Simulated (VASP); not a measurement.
V2O3, 10 atoms in the cell. Symmetry: R-3c, No. 167, trigonal system. The conventional cell has a = 4.852 Å, b = 4.852 Å, c = 14.312 Å, α = 90.00°, β = 90.00°, γ = 120.00°. Within 2.6 Å of V (site symmetry 3) lie 6 O at 1.97 to 2.04 Å and 1 V at 2.58 Å. O (site symmetry 2) has 4 V at 1.97 to 2.04 Å within 2.6 Å. 

```yaml
Program: VASP 6.6.1
Task: single point
Functional: PBE
Potentials_or_basis: VASP PAW PBE potentials, release 64 (V_sv, O)
Cutoff: 600 eV
k_mesh: 6 × 6 × 6
Occupations: gaussian, width 0.05 eV
Spin: collinear spin, antiferromagnetic start
Starting_moments: "[2.0, -2.0, -2.0, 2.0, 0.0, 0.0, 0.0, 0.0, 0.0, 0.0] μB"
Dipole_correction: no
Further_INCAR_settings: ALGO = Normal; EDIFF = 1e-06; NBANDS = 59
```

Potentials or basis: VASP PAW PBE potentials, release 64 (V_sv, O).

Command:

```console
$ cat potpaw_PBE.64/V_sv/POTCAR potpaw_PBE.64/O/POTCAR > POTCAR
$ mpirun -np 1 vasp_std > vasp.out
```

Hardware: 1 thread of Intel(R) Xeon(R) 6975P-C (Granite Rapids) (shared host).

Question: How long does it take, and how much memory?

Answer: Run time: 6.9 min on 1 thread of Intel(R) Xeon(R) 6975P-C (Granite Rapids), with other jobs on the host, peak memory 0.59 GiB. Counts: scf iterations 16, k points 32.
